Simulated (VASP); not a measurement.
# Ga4SbAs3 (P-43m) in VASP: a series of runs, part 2 of 2

VASP 6.6.1. The steps go on from the part before.

## Step 4: Single point, PBE

INCAR

```
SYSTEM = Ga4SbAs3
ALGO = Normal
EDIFF = 1E-7
ENCUT = 520
GGA = PE
ISIF = 2
ISMEAR = 0
LASPH = .TRUE.
LCHARG = .FALSE.
LREAL = .FALSE.
LWAVE = .FALSE.
NBANDS = 46
NELM = 80
PREC = Accurate
SIGMA = 0.1
```

KPOINTS

```
k-points
0
G
  4 4 4
  0 0 0
```

POSCAR

```
Ga4SbAs3
1.0
    5.8778051592      0.0000000000      0.0000000000
    0.0000000000      5.8778051592      0.0000000000
    0.0000000000      0.0000000000      5.8778051592
Ga Sb As
4 1 3
Direct
    0.2419685334      0.7580314666      0.7580314666
    0.2419685334      0.2419685334      0.2419685334
    0.7580314666      0.7580314666      0.2419685334
    0.7580314666      0.2419685334      0.7580314666
    0.5000000000      0.5000000000      0.5000000000
    0.0000000000      0.5000000000      0.0000000000
    0.0000000000      0.0000000000      0.5000000000
    0.5000000000      0.0000000000      0.0000000000
```

Potentials or basis: VASP PAW PBE potentials, release 64 (Ga_d, Sb, As).

The run is started by

```
$ cat potpaw_PBE.64/Ga_d/POTCAR potpaw_PBE.64/Sb/POTCAR potpaw_PBE.64/As/POTCAR > POTCAR
$ mpirun -np 1 vasp_std > vasp.out
```

OUTCAR:

```text
SYSTEM = Ga4SbAs3
   EDIFF = 1E-7
   ENCUT = 520
   GGA = PE
   ISIF = 2
   ISMEAR = 0
   LASPH = .TRUE.
   LREAL = .FALSE.
   NELM = 80
   PREC = Accurate

 ion  position               nearest neighbor table
   1  0.242  0.758  0.758-   6 2.52   7 2.52   8 2.52   5 2.63
   2  0.242  0.242  0.242-   6 2.52   7 2.52   8 2.52   5 2.63
   3  0.758  0.758  0.242-   6 2.52   7 2.52   8 2.52   5 2.63
   4  0.758  0.242  0.758-   6 2.52   7 2.52   8 2.52   5 2.63
   5  0.500  0.500  0.500-   1 2.63   2 2.63   3 2.63   4 2.63
   6  0.000  0.500  0.000-   1 2.52   2 2.52   3 2.52   4 2.52
   7  0.000  0.000  0.500-   1 2.52   2 2.52   3 2.52   4 2.52
[... 686 lines left out ...]
  Total       -0.1210552     -0.1210552     -0.1210552      0.0000000      0.0000000      0.0000000
  in kB       -0.9550994     -0.9550994     -0.9550994      0.0000000      0.0000000      0.0000000
  external PRESSURE =      -0.9550994 kB  Pullay stress =       0.0000000 kB

 VOLUME and BASIS-vectors are now :
 -----------------------------------------------------------------------------
  energy-cutoff  :      520.00
  volume of cell :      203.07
      direct lattice vectors                 reciprocal lattice vectors
     5.877805159  0.000000000  0.000000000     0.170131533  0.000000000  0.000000000
     0.000000000  5.877805159  0.000000000     0.000000000  0.170131533  0.000000000
     0.000000000  0.000000000  5.877805159     0.000000000  0.000000000  0.170131533

 POSITION                                       TOTAL-FORCE (eV/Angst)
 -----------------------------------------------------------------------------------
      1.42224      4.45556      4.45556        -0.014368      0.014368      0.014368
      1.42224      1.42224      1.42224        -0.014368     -0.014368     -0.014368
      4.45556      4.45556      1.42224         0.014368      0.014368     -0.014368
      4.45556      1.42224      4.45556         0.014368     -0.014368      0.014368
      2.93890      2.93890      2.93890        -0.000000      0.000000     -0.000000
      0.00000      2.93890      0.00000        -0.000000      0.000000     -0.000000
      0.00000      0.00000      2.93890         0.000000      0.000000     -0.000000
      2.93890      0.00000      0.00000        -0.000000      0.000000     -0.000000
 -----------------------------------------------------------------------------------
    total drift:                               -0.000000     -0.000000     -0.000000

  FREE ENERGIE OF THE ION-ELECTRON SYSTEM (eV)
  ---------------------------------------------------
  free  energy   TOTEN  =       -31.9807684615 eV

  energy  without entropy=      -31.9783551388  energy(sigma->0) =      -31.97956180
```

stdout:

```text
POSCAR found type information on POSCAR GaSbAs
 POSCAR found :  3 types and       8 ions
 scaLAPACK will be used
 LDA part: xc-table for (Slater+PW92), standard interpolation
 POSCAR, INCAR and KPOINTS ok, starting setup
 FFT: planning ... GRIDC
 FFT: planning ... GRID_SOFT
 FFT: planning ... GRID
 WAVECAR not read
 entering main loop
```

Run time: 61 s. Hardware: 1 thread of Intel Xeon 6975P-C (Granite Rapids), shared host; peak memory 0.37 GiB.

What came out:

```
Free energy            : -31.9808 eV
Pressure               : -0.1 GPa
Largest force          : 0.025 eV/Å
Band gap on the k mesh : zero (filled and empty bands touch)
```

Forces on the atoms (eV/Å):
```
Ga  -0.014  0.014  0.014
Ga  -0.014 -0.014 -0.014
Ga   0.014  0.014 -0.014
Ga   0.014 -0.014  0.014
Sb   0.000  0.000  0.000
As   0.000  0.000  0.000
As   0.000  0.000  0.000
As   0.000  0.000  0.000
```

Caveat: semilocal functionals underestimate gaps, and a narrow one can read as zero; spin-orbit coupling is left out, which moves the levels of the heavy elements.

## Step 5: Single point, PBE

This run uses another cell than the first one, of 25.25 Å³/atom.

INCAR

```
PREC     = Accurate       # precision mode
ENCUT    = 520            # plane-wave cutoff, eV
EDIFF    = 1E-6           # SCF threshold, eV
ISMEAR   = 0              # smearing method
SIGMA    = 0.1            # smearing width, eV
LREAL    = False          # projectors in reciprocal space
LASPH    = True           # aspherical terms in the spheres
NELM     = 60             # most SCF steps
ALGO     = Normal         # electronic algorithm
ISIF     = 2              # what is computed and relaxed
LWAVE    = False          # write WAVECAR
LCHARG   = True           # write CHGCAR
GGA      = PE             # functional
LELF     = True           # ELF
LVHAR    = True         
NBANDS   = 46             # bands
```

KPOINTS

```
Automatic mesh
0
Gamma
  6 6 6
```

POSCAR

```
Ga4SbAs3
1.0
    5.8676539696      0.0000000000      0.0000000000
    0.0000000000      5.8676539696      0.0000000000
    0.0000000000      0.0000000000      5.8676539696
Ga Sb As
4 1 3
Direct
    0.2417918400      0.7582081600      0.7582081600
    0.2417918400      0.2417918400      0.2417918400
    0.7582081600      0.7582081600      0.2417918400
    0.7582081600      0.2417918400      0.7582081600
    0.5000000000      0.5000000000      0.5000000000
    0.0000000000      0.5000000000      0.0000000000
    0.0000000000      0.0000000000      0.5000000000
    0.5000000000      0.0000000000      0.0000000000
```

Potentials or basis: VASP PAW PBE potentials, release 64 (Ga_d, Sb, As).

The run is started by

```
$ cat potpaw_PBE.64/Ga_d/POTCAR potpaw_PBE.64/Sb/POTCAR potpaw_PBE.64/As/POTCAR > POTCAR
$ mpirun -np 1 vasp_std > vasp.out
```

OUTCAR:

```text
PREC = Accurate
   ENCUT = 520
   EDIFF = 1E-6
   ISMEAR = 0
   LREAL = False
   LASPH = True
   NELM = 60
   ISIF = 2
   GGA = PE

 ion  position               nearest neighbor table
   1  0.242  0.758  0.758-   6 2.51   7 2.51   8 2.51   5 2.62
   2  0.242  0.242  0.242-   6 2.51   7 2.51   8 2.51   5 2.62
   3  0.758  0.758  0.242-   6 2.51   7 2.51   8 2.51   5 2.62
   4  0.758  0.242  0.758-   6 2.51   7 2.51   8 2.51   5 2.62
[... 1188 lines left out ...]
  -------------------------------------------------------------------------------------
  Total        0.1721605      0.1721605      0.1721605      0.0000000     -0.0000000      0.0000000
  in kB        1.3653707      1.3653707      1.3653707      0.0000000     -0.0000000      0.0000000
  external PRESSURE =       1.3653707 kB  Pullay stress =       0.0000000 kB

 VOLUME and BASIS-vectors are now :
 -----------------------------------------------------------------------------
  energy-cutoff  :      520.00
  volume of cell :      202.02
      direct lattice vectors                 reciprocal lattice vectors
     5.867653970  0.000000000  0.000000000     0.170425864  0.000000000  0.000000000
     0.000000000  5.867653970  0.000000000     0.000000000  0.170425864  0.000000000
     0.000000000  0.000000000  5.867653970     0.000000000  0.000000000  0.170425864

 POSITION                                       TOTAL-FORCE (eV/Angst)
 -----------------------------------------------------------------------------------
      1.41875      4.44890      4.44890         0.002990     -0.002990     -0.002990
      1.41875      1.41875      1.41875         0.002990      0.002990      0.002990
      4.44890      4.44890      1.41875        -0.002990     -0.002990      0.002990
      4.44890      1.41875      4.44890        -0.002990      0.002990     -0.002990
      2.93383      2.93383      2.93383        -0.000000      0.000000      0.000000
      0.00000      2.93383      0.00000        -0.000000      0.000000      0.000000
      0.00000      0.00000      2.93383        -0.000000      0.000000      0.000000
      2.93383      0.00000      0.00000        -0.000000      0.000000      0.000000
 -----------------------------------------------------------------------------------
    total drift:                               -0.000000     -0.000000      0.000000

  FREE ENERGIE OF THE ION-ELECTRON SYSTEM (eV)
  ---------------------------------------------------
  free  energy   TOTEN  =       -32.0047435815 eV

  energy  without entropy=      -32.0038054282  energy(sigma->0) =      -32.00427450
```

OSZICAR:

```text
N       E                     dE             d eps       ncg     rms          rms(c)
DAV:   1     0.623588478712E+03    0.62359E+03   -0.32111E+04  1998   0.212E+03
DAV:   2     0.680337951074E+02   -0.55555E+03   -0.53529E+03  1968   0.580E+02
DAV:   3    -0.265479807083E+02   -0.94582E+02   -0.91687E+02  2142   0.167E+02
DAV:   4    -0.323223394199E+02   -0.57744E+01   -0.57304E+01  2274   0.410E+01
DAV:   5    -0.324840102968E+02   -0.16167E+00   -0.16140E+00  2110   0.698E+00    0.581E+00
DAV:   6    -0.320510162948E+02    0.43299E+00   -0.83783E-01  2542   0.905E+00    0.343E+00
DAV:   7    -0.320001092185E+02    0.50907E-01   -0.44498E-01  2054   0.260E+00    0.975E-01
DAV:   8    -0.320026438948E+02   -0.25347E-02   -0.77341E-02  2180   0.254E+00    0.220E-01
DAV:   9    -0.320040907803E+02   -0.14469E-02   -0.11641E-02  2318   0.114E+00    0.104E-01
DAV:  10    -0.320043980231E+02   -0.30724E-03   -0.14872E-03  2290   0.242E-01    0.547E-02
DAV:  11    -0.320047224165E+02   -0.32439E-03   -0.46096E-04  2376   0.926E-02    0.120E-02
DAV:  12    -0.320047408519E+02   -0.18435E-04   -0.42723E-05  2208   0.386E-02    0.879E-03
DAV:  13    -0.320047426223E+02   -0.17704E-05   -0.85839E-06  1752   0.123E-02    0.446E-03
DAV:  14    -0.320047435815E+02   -0.95920E-06   -0.13006E-06  1520   0.727E-03
   1 F= -.32004744E+02 E0= -.32004275E+02  d E =-.938153E-03
```

Wall time 1.7 min (1 thread of Intel Xeon 6975P-C (Granite Rapids), shared host); peak memory 0.43 GiB.

What came out:

```yaml
Free_energy: -32.0047 eV
Pressure: 0.1 GPa
Largest_force: 0.005 eV/Å
Band_gap_on_the_k_mesh: zero (filled and empty bands touch)
```

Forces in eV/Å, atoms in the order of the input:
```
Ga   0.003 -0.003 -0.003
Ga   0.003  0.003  0.003
Ga  -0.003 -0.003  0.003
Ga  -0.003  0.003 -0.003
Sb   0.000  0.000  0.000
As   0.000  0.000  0.000
As   0.000  0.000  0.000
As   0.000  0.000  0.000
```

Caveat: semilocal functionals underestimate gaps, and a narrow one can read as zero; spin-orbit coupling is left out, which moves the levels of the heavy elements.

## Step 6: Relaxation of cell and atoms, PBE

This run uses another cell than the first one, of 21.99 Å³/atom.

INCAR

```
PREC = Accurate
ENCUT = 600
EDIFF = 1E-6
ISMEAR = 0
SIGMA = 0.1
LREAL = F
LASPH = T
NELM = 80
ALGO = Normal
ISIF = 3
LWAVE = F
LCHARG = F
GGA = PE
IBRION = 2
NSW = 90
EDIFFG = -0.04
```

KPOINTS

```
Automatic mesh
0
Gamma
  4 4 4
```

POSCAR

```
Ga4SbAs3
1.0
    5.6030496300      0.0000000000      0.0000000000
    0.0000000000      5.6030496300      0.0000000000
    0.0000000000      0.0000000000      5.6030496300
Ga Sb As
4 1 3
Direct
    0.2500000000      0.7500000000      0.7500000000
    0.2500000000      0.2500000000      0.2500000000
    0.7500000000      0.7500000000      0.2500000000
    0.7500000000      0.2500000000      0.7500000000
    0.5000000000      0.5000000000      0.5000000000
    0.0000000000      0.5000000000      0.0000000000
    0.0000000000      0.0000000000      0.5000000000
    0.5000000000      0.0000000000      0.0000000000
```

Potentials or basis: VASP PAW PBE potentials, release 64 (Ga_d, Sb, As).

The run is started by

```
$ cat potpaw_PBE.64/Ga_d/POTCAR potpaw_PBE.64/Sb/POTCAR potpaw_PBE.64/As/POTCAR > POTCAR
$ mpirun -np 1 vasp_std > vasp.out
```

It took 4.4 min on 1 thread of Intel Xeon 6975P-C (Granite Rapids), shared host; peak memory 0.39 GiB.

The run converged. Its results:

```yaml
Free_energy: -31.9778 eV
Relaxed_volume: 25.34 Å³/atom
Relaxed_cell: a = 5.875 Å, b = 5.875 Å, c = 5.875 Å, α = 90.00°, β = 90.00°, γ = 90.00°
Space_group_after_relaxing_to_0.1_Å: P-43m (No. 215)
Energy_gained_by_relaxing: 131.8 meV/atom
Ionic_steps: 6
Pressure_after_relaxing: 0.0 GPa
Band_gap_on_the_k_mesh: zero (filled and empty bands touch)
```

The path:
```csv
step,energy change (eV),largest force (eV/Å),pressure (GPa),volume (Å³)
1,0.0000,1.6058,11.44,175.90
2,-0.8588,0.0245,-3.59,218.99
3,-1.0342,0.3464,-0.33,204.23
4,-1.0341,0.3281,-0.46,204.83
5,-1.0515,0.1264,-0.22,203.56
6,-1.0546,0.0004,-0.04,202.76
```

Final structure:
```
Ga Sb As
1.0
     5.87479    0.00000    0.00000
     0.00000    5.87479    0.00000
     0.00000    0.00000    5.87479
Ga Sb As
4 1 3
Direct
  0.24176 0.75824 0.75824
  0.24176 0.24176 0.24176
  0.75824 0.75824 0.24176
  0.75824 0.24176 0.75824
  0.50000 0.50000 0.50000
  0.00000 0.50000 0.00000
  0.00000 0.00000 0.50000
  0.50000 0.00000 0.00000
```

Levels at points of the mesh, in eV from the Fermi level:
| k point | band 32 | band 33 | band 34 | band 35 | band 36 | band 37 | band 38 | band 39 | band 40 | band 41 |
| --- | --- | --- | --- | --- | --- | --- | --- | --- | --- | --- |
| (0.00, 0.00, 0.00) | -2.49 | -2.49 | -0.25 | -0.03 | -0.03 | -0.03 | 1.39 | 1.39 | 1.39 | 1.48 |
| (0.50, 0.00, 0.00) | -3.06 | -1.83 | -1.83 | -1.40 | -1.40 | 1.62 | 1.81 | 2.63 | 3.08 | 4.00 |
| (0.50, 0.50, 0.00) | -3.03 | -1.53 | -1.32 | -0.98 | -0.98 | 2.09 | 2.09 | 2.43 | 2.64 | 4.77 |
| (0.50, 0.50, 0.50) | -1.27 | -1.27 | -0.77 | -0.77 | -0.77 | 0.40 | 0.40 | 0.40 | 1.28 | 4.22 |

Caveat: the volume moved by over 15 % at a fixed basis, so the end points are rough; semilocal functionals underestimate gaps, and a narrow one can read as zero; spin-orbit coupling is left out, which moves the levels of the heavy elements.

## Step 7: Overview

```csv
task,cell,k mesh,cutoff (eV),gap on the mesh (eV),pressure (GPa),relaxed volume (Å³/atom),largest force (eV/Å)
relaxation of cell and atoms,"relaxed from a = 5.878 Å, 8 atoms, atomic positions A",6 × 6 × 6,600,none,0.0,25.29,0.01
single point,"a = 5.603 Å, 8 atoms, atomic positions B",4 × 4 × 4,520,0.81,11.5,-,-
single point,"a = 5.878 Å, 8 atoms, atomic positions A",4 × 4 × 4,520,none,-0.1,-,0.02
single point,"a = 5.868 Å, 8 atoms, atomic positions C",6 × 6 × 6,520,none,0.1,-,0.01
relaxation of cell and atoms,"relaxed from a = 5.603 Å, 8 atoms, atomic positions B",4 × 4 × 4,600,none,0.0,25.34,-
```

Alike in all rows: level PBE; potentials or basis VASP PAW PBE potentials, release 64 (Ga_d, Sb, As); no spin polarisation; smearing gaussian 0.1 eV.

Caveats: spin-orbit coupling is left out, which moves the levels of the heavy elements; semilocal functionals underestimate gaps, and a narrow one can read as zero (at least some runs); the cell stands under pressure (at least some runs); the volume moved by over 15 % at a fixed basis, so the end points are rough (at least some runs).

Absolute energies hang on the potentials; compare differences alone.
